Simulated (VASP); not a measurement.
# HfO2 (Fm-3m) in VASP: single point with PBE

Aim: the single point of HfO2 with PBE.

Program: VASP 6.6.1. These are calculated values, not measurements. Logs are shortened: lines on timing, memory, paths and dates and some standing lists are left out, and cuts for length are marked.

### Step 1. The cell of the first run

The structure is cubic, space group Fm-3m (No. 225). Conventional cell: a = 5.115 Å, b = 5.115 Å, c = 5.115 Å, α = 90.00°, β = 90.00°, γ = 90.00°. Within 2.9 Å of Hf (site symmetry m-3m) lie 8 O at 2.21 Å. Within 2.9 Å of O (site symmetry -43m) lie 4 Hf at 2.21 Å and 6 O at 2.56 Å.

### Step 2. Single point, PBE, non-collinear spin, zero start, spin-orbit coupling

Input file INCAR:

```
  PREC = Accurate
  ENCUT = 600
  EDIFF = 1E-6
  ISMEAR = 1
  SIGMA = 0.01
  LREAL = F
  LASPH = T
  NELM = 200
  ALGO = Normal
  ISIF = 2
  LWAVE = F
  LCHARG = T
  MAGMOM = 0 0 0 0 0 0 0 0 0
  LORBIT = 11
  LSORBIT = T
  GGA_COMPAT = F
  LORBMOM = T
  LMAXMIX = 4
  GGA = PE
  LVHAR = T
  NBANDS = 35
```

Input file KPOINTS:

```
regular mesh
0
Gamma
  8 8 8
```

Input file POSCAR:

```
HfO2
1.0
    0.0000000000      2.5575019374      2.5575019374
    2.5575019374      0.0000000000      2.5575019374
    2.5575019374      2.5575019374      0.0000000000
Hf O
1 2
Direct
    0.0000000000      0.0000000000      0.0000000000
    0.2500000000      0.2500000000      0.2500000000
    0.7500000000      0.7500000000      0.7500000000
```

Potentials or basis: VASP PAW PBE potentials, release 64 (Hf_pv, O).

Run with:

```console
$ cat potpaw_PBE.64/Hf_pv/POTCAR potpaw_PBE.64/O/POTCAR > POTCAR
$ mpirun -np 1 vasp_ncl > vasp.out
```

OUTCAR:

```text
PREC = Accurate
   ENCUT = 600
   EDIFF = 1E-6
   ISMEAR = 1
   LREAL = F
   LASPH = T
   NELM = 200
   ISIF = 2
   LORBIT = 11
   LSORBIT = T
   GGA = PE

 ion  position               nearest neighbor table
   1  0.000  0.000  0.000-   2 2.21   3 2.21   3 2.21   3 2.21   3 2.21   2 2.21   2 2.21   2 2.21

   2  0.250  0.250  0.250-   1 2.21   1 2.21   1 2.21   1 2.21
   3  0.750  0.750  0.750-   1 2.21   1 2.21   1 2.21   1 2.21

  LATTYP: Found a face centered cubic cell.
 ALAT       =     5.1150038748

  Lattice vectors:

 A1 = (   0.0000000000,   2.5575019374,   2.5575019374)
 A2 = (   2.5575019374,   0.0000000000,   2.5575019374)
 A3 = (   2.5575019374,   2.5575019374,   0.0000000000)

Analysis of symmetry for initial positions (statically):
=====================================================================
 Subroutine PRICEL returns:
 Original cell was already a primitive cell.

 Routine SETGRP: Setting up the symmetry group for a
 face centered cubic supercell.

 Subroutine GETGRP returns: Found 48 space group operations
 (whereof 48 operations were pure point group operations)
 out of a pool of 48 trial point group operations.

The static configuration has the point symmetry O_h .

Analysis of symmetry for dynamics (positions and initial velocities):
=====================================================================
 Subroutine PRICEL returns:
 Original cell was already a primitive cell.

 Routine SETGRP: Setting up the symmetry group for a
 face centered cubic supercell.

 Subroutine GETGRP returns: Found 48 space group operations
 (whereof 48 operations were pure point group operations)
 out of a pool of 48 trial point group operations.

The dynamic configuration has the point symmetry O_h .

Analysis of structural, dynamic, and magnetic symmetry:
=====================================================================
 Subroutine PRICEL returns:
 Original cell was already a primitive cell.

 Routine SETGRP: Setting up the symmetry group for a
 face centered cubic supercell.

 Subroutine GETGRP returns: Found 48 space group operations
 (whereof 48 operations were pure point group operations)
 out of a pool of 48 trial point group operations.

The overall configuration has the point symmetry O_h .

 Subroutine INISYM returns: Found 48 space group operations
 (whereof 48 operations are pure point group operations),
 and found     1 'primitive' translations

----------------------------------------------------------------------------------------

                                     Primitive cell

  volume of cell :      33.4563

  direct lattice vectors                    reciprocal lattice vectors
     0.000000000  2.557501937  2.557501937    -0.195503273  0.195503273  0.195503273
     2.557501937  0.000000000  2.557501937     0.195503273 -0.195503273  0.195503273
     2.557501937  2.557501937  0.000000000     0.195503273  0.195503273 -0.195503273

  length of vectors
     3.616853926  3.616853926  3.616853926     0.338621602  0.338621602  0.338621602

  position of ions in fractional coordinates (direct lattice)
     0.000000000  0.000000000  0.000000000
     0.250000000  0.250000000  0.250000000
     0.750000000  0.750000000  0.750000000

  ion indices of the primitive-cell ions
   primitive index   ion index
                 1           1
                 2           2
                 3           3

----------------------------------------------------------------------------------------

 KPOINTS: regular mesh

Automatic generation of k-mesh.
 Grid dimensions read from file:
 generate k-points for:    8    8    8

 Generating k-lattice:

  Cartesian coordinates                     Fractional coordinates (reciprocal lattice)
    -0.024437909  0.024437909  0.024437909     0.125000000  0.000000000  0.000000000
     0.024437909 -0.024437909  0.024437909     0.000000000  0.125000000  0.000000000
     0.024437909  0.024437909 -0.024437909     0.000000000  0.000000000  0.125000000

  Length of vectors
     0.042327700  0.042327700  0.042327700

  Shift w.r.t. Gamma in fractional coordinates (k-lattice)
     0.000000000  0.000000000  0.000000000

 Subroutine IBZKPT returns following result:
 ===========================================

 Found     29 irreducible k-points:

 Following reciprocal coordinates:
            Coordinates               Weight
  0.000000  0.000000  0.000000      1.000000
  0.125000  0.000000  0.000000      8.000000
  0.250000  0.000000  0.000000      8.000000
  0.375000  0.000000  0.000000      8.000000
  0.500000  0.000000  0.000000      4.000000
  0.125000  0.125000  0.000000      6.000000
[... 16 lines left out ...]
  0.500000  0.250000  0.125000     48.000000
 -0.375000  0.250000  0.125000     24.000000
 [... further k-points ...]
   k-points           NKPTS =     29   k-points in BZ     NKDIM =     29   number of bands    NBANDS=     35
[... 29 lines left out ...]
   NUPDOWN=      -1.0000    fix difference up-down
   EMIN   =  10.00;   EMAX   =-10.00  energy-range for DOS
   EFERMI =   0.00;   METHOD = LEGACY
   ISMEAR =     1;   SIGMA  =   0.01  broadening in eV -4-tet -1-fermi 0-gaus
   EFERMI_NEDOS =   21; number of points for ismear=-14 and -15
   IALGO  =     38    algorithm
   IMIX   =      4    mixing-type and parameters
     AMIX     =   0.40;   BMIX     =  1.00
     AMIX_MAG =   1.60;   BMIX_MAG =  1.00
  volume/ion in A,a.u.               =      11.15        75.26
  Fermi-wavevector in a.u.,A,eV,Ry     =   1.423606  2.690225 27.574295  2.026654
  Thomas-Fermi vector in A             =   2.544185
   LORBIT       =     11    0 simple, 1 ext, 2 COOP (PROOUT), +10 PAW based schemes
   GGA     = PE    functional components
   LHFCALC =     F    Hartree Fock is set to
   AEXX    =    0.0000 exact exchange contribution
   IVDW    =     0    specifies the selected vdW correction
   LEPSILON=     F    determine dielectric tensor
   LRPA    =     F    only Hartree local field effects (RPA)
 Methfessel and Paxton  Order N= 1 SIGMA  =   0.01
  energy-cutoff  :      600.00
  volume of cell :       33.46
 maximum number of plane-waves:      2278
 NGX is ok and might be reduce to    30
   NGX = 15   NGY = 15   NGZ = 15

 number of electron      22.0000000 magnetization       0.0000000      0.0000000      0.0000000

 number of electron      21.9999993 magnetization       0.0000000     -0.0000000      0.0000000

 number of electron      21.9999993 magnetization      -0.0000000      0.0000000     -0.0000000

 Free energy of the ion-electron system (eV)
  ---------------------------------------------------
  ext. energy  EPLUGINS =         0.00000000
  ---------------------------------------------------
  free energy    TOTEN  =       -30.86253819 eV

  energy without entropy =      -30.86253819  energy(sigma->0) =      -30.86253819

 E-fermi :   4.1724     XC(G=0): -11.6994

 val. band max:        4.0484457640   @ k =   0.5000   0.5000   0.0000
 cond. band min:       7.7613029240   @ k =   0.5000   0.5000   0.0000
 fundamental gap:      3.7128571600
 Fermi energy:         4.1723884032

 k-point     1 :       0.0000    0.0000    0.0000
  band No.  band energies     occupation
      1     -30.5845      1.00000
      2     -30.5845      1.00000
      3     -23.5431      1.00000
      4     -23.5431      1.00000
      5     -23.5431      1.00000
      6     -23.5431      1.00000
[... 877 lines left out ...]
     33      14.8789      0.00000
     34      14.8789      0.00000

 [... further k-points ...]

 [bands above 34 left out]

------------------------ aborting loop because EDIFF is reached ----------------------------------------

  FORCE on cell =-STRESS in cart. coord.  units (eV):
  Direction    XX          YY          ZZ          XY          YZ          ZX
  --------------------------------------------------------------------------------------
  -------------------------------------------------------------------------------------
  Total       -1.2742999     -1.2742999     -1.2742999      0.0000000     -0.0000000      0.0000000
  in kB      -61.0245125    -61.0245125    -61.0245125      0.0000000     -0.0000000      0.0000000
  external PRESSURE =     -61.0245125 kB  Pullay stress =       0.0000000 kB

 VOLUME and BASIS-vectors are now :
 -----------------------------------------------------------------------------
  energy-cutoff  :      600.00
  volume of cell :       33.46
      direct lattice vectors                 reciprocal lattice vectors
     0.000000000  2.557501937  2.557501937    -0.195503273  0.195503273  0.195503273
     2.557501937  0.000000000  2.557501937     0.195503273 -0.195503273  0.195503273
     2.557501937  2.557501937  0.000000000     0.195503273  0.195503273 -0.195503273

 POSITION                                       TOTAL-FORCE (eV/Angst)
 -----------------------------------------------------------------------------------
      0.00000      0.00000      0.00000         0.000000      0.000000      0.000000
      1.27875      1.27875      1.27875         0.000000     -0.000000     -0.000000
      3.83625      3.83625      3.83625        -0.000000      0.000000      0.000000
 -----------------------------------------------------------------------------------
    total drift:                                0.000000      0.000000      0.000000

  FREE ENERGIE OF THE ION-ELECTRON SYSTEM (eV)
  ---------------------------------------------------
  free  energy   TOTEN  =       -30.8625381859 eV

  energy  without entropy=      -30.8625381859  energy(sigma->0) =      -30.86253819

 orbital moment (x)

 # of ion     p       d       tot
 ----------------------------------------
  1         0.000  -0.000  -0.000
  2        -0.000   0.000  -0.000
  3        -0.000   0.000  -0.000
 ----------------------------------------
           -0.000  -0.000  -0.000

 orbital moment (y)

 # of ion     p       d       tot
 ----------------------------------------
  1         0.000  -0.000  -0.000
  2         0.000   0.000   0.000
  3        -0.000   0.000  -0.000
 ----------------------------------------
           -0.000  -0.000  -0.000

 orbital moment (z)

 # of ion     p       d       tot
 ----------------------------------------
  1         0.000   0.000   0.000
  2        -0.000   0.000  -0.000
  3        -0.000   0.000  -0.000
 ----------------------------------------
           -0.000   0.000  -0.000

 Spin-Orbit-Coupling matrix elements

 Ion:    1  E_soc:     -1.2354523
 l=   1
     0.0000000    -0.2021501    -0.2021501
    -0.2021501     0.0000000    -0.2021501
    -0.2021501    -0.2021501     0.0000000
 l=   2
     0.0000000    -0.0009222     0.0000000    -0.0009222    -0.0028364
    -0.0009222     0.0000000    -0.0021273    -0.0009222    -0.0007091
     0.0000000    -0.0021273     0.0000000    -0.0021273     0.0000000
    -0.0009222    -0.0009222    -0.0021273     0.0000000    -0.0007091
    -0.0028364    -0.0007091     0.0000000    -0.0007091     0.0000000
 l=   3
     0.0000000     0.0000000     0.0000000     0.0000000     0.0000000     0.0000000     0.0000000
     0.0000000     0.0000000     0.0000000     0.0000000     0.0000000     0.0000000     0.0000000
     0.0000000     0.0000000     0.0000000     0.0000000     0.0000000     0.0000000     0.0000000
     0.0000000     0.0000000     0.0000000     0.0000000     0.0000000     0.0000000     0.0000000
[... 29 lines left out ...]
 l=   2
     0.0000000     0.0000000     0.0000000     0.0000000     0.0000000
     0.0000000     0.0000000     0.0000000     0.0000000     0.0000000
     0.0000000     0.0000000     0.0000000     0.0000000     0.0000000
     0.0000000     0.0000000     0.0000000     0.0000000     0.0000000
     0.0000000     0.0000000     0.0000000     0.0000000     0.0000000
 l=   3
     0.0000000     0.0000000     0.0000000     0.0000000     0.0000000     0.0000000     0.0000000
     0.0000000     0.0000000     0.0000000     0.0000000     0.0000000     0.0000000     0.0000000
     0.0000000     0.0000000     0.0000000     0.0000000     0.0000000     0.0000000     0.0000000
     0.0000000     0.0000000     0.0000000     0.0000000     0.0000000     0.0000000     0.0000000
     0.0000000     0.0000000     0.0000000     0.0000000     0.0000000     0.0000000     0.0000000
     0.0000000     0.0000000     0.0000000     0.0000000     0.0000000     0.0000000     0.0000000
     0.0000000     0.0000000     0.0000000     0.0000000     0.0000000     0.0000000     0.0000000

 total charge

# of ion       s       p       d       tot
------------------------------------------
    1        0.286   6.591   1.326   8.203
    2        1.557   3.538   0.000   5.094
    3        1.557   3.538   0.000   5.094
--------------------------------------------------
tot          3.399  13.667   1.326  18.392

 magnetization (x)

# of ion       s       p       d       tot
------------------------------------------
    1        0.000   0.000   0.000   0.000
    2        0.000   0.000   0.000   0.000
    3        0.000   0.000   0.000   0.000
--------------------------------------------------
tot          0.000   0.000   0.000   0.000

 magnetization (y)

# of ion       s       p       d       tot
------------------------------------------
    1       -0.000   0.000   0.000  -0.000
    2        0.000   0.000   0.000   0.000
    3        0.000   0.000   0.000   0.000
--------------------------------------------------
tot          0.000   0.000   0.000   0.000

 magnetization (z)

# of ion       s       p       d       tot
------------------------------------------
    1       -0.000   0.000   0.000  -0.000
    2       -0.000   0.000   0.000   0.000
    3       -0.000   0.000   0.000   0.000
--------------------------------------------------
tot         -0.000   0.000   0.000   0.000
```

It took 2.1 min on 1 thread of Intel Xeon 8481C, shared host; peak memory 0.31 GiB.

Results:

- Free energy: -30.8625 eV
- Pressure: -6.1 GPa
- Net moment: 0.00 μB per cell
- Valence electrons inside the program's atomic spheres: Hf 8.20; O 5.09

Moments on the atoms (μB; x, y, z):
```
Hf  0.00 0.00 0.00
O   0.00 0.00 0.00
O   0.00 0.00 0.00
```

Caveat: the cell stands under tension.
